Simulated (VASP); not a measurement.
Set up this calculation in VASP 6.6.1, as the native input.

- Task: single point
- Functional: PBEsol
- Potentials or basis: VASP PAW PBE potentials, release 64 (I)
- Cutoff: 500 eV
- k mesh: 16 × 16 × 14
- Occupations: fermi-dirac, width 0.1 eV
- Spin: no spin polarisation
- Dipole correction: no
- Further INCAR settings: ALGO = Normal; EDIFF = 1e-06; NBANDS = 10

The structure of I lies in POSCAR:

```
I
1.0
    2.7763324290      0.0000000000      0.0000000000
   -1.3881662145      2.4043744128      0.0000000000
    0.0000000000      0.0000000000      2.5941419216
I
1
Direct
    0.0000000000      0.0000000000      0.0000000000
```

These files were run (other wordings do the same):

INCAR

```
  ALGO = Normal
  EDIFF = 1E-6
  ENCUT = 500
  GGA = PS
  GGA_COMPAT = F
  ISIF = 2
  ISMEAR = -1
  LASPH = T
  LCHARG = F
  LREAL = F
  LWAVE = F
  NBANDS = 10
  NELM = 120
  PREC = Accurate
  SIGMA = 0.1
```

KPOINTS

```
k-points
0
Gamma
  16 16 14
```

Potentials or basis: VASP PAW PBE potentials, release 64 (I).

Command:

```sh
$ cat potpaw_PBE.64/I/POTCAR > POTCAR
$ mpirun -np 1 vasp_std > vasp.out
```

It gave:

The pressure is 120.5 GPa and the band gap on the k mesh is zero (an odd number of electrons rules out a gap without spin polarisation).

Caveat: the cell stands under pressure; the PAW data sets were made with another functional, which shifts forces and pressure a little; spin-orbit coupling is left out, which moves the levels of the heavy elements; an odd number of electrons without spin polarisation forces a metal; a magnetic or distorted state may lie lower.

It took 15 s on 1 thread of Intel Xeon 8481C (shared host), peak memory 0.15 GiB.
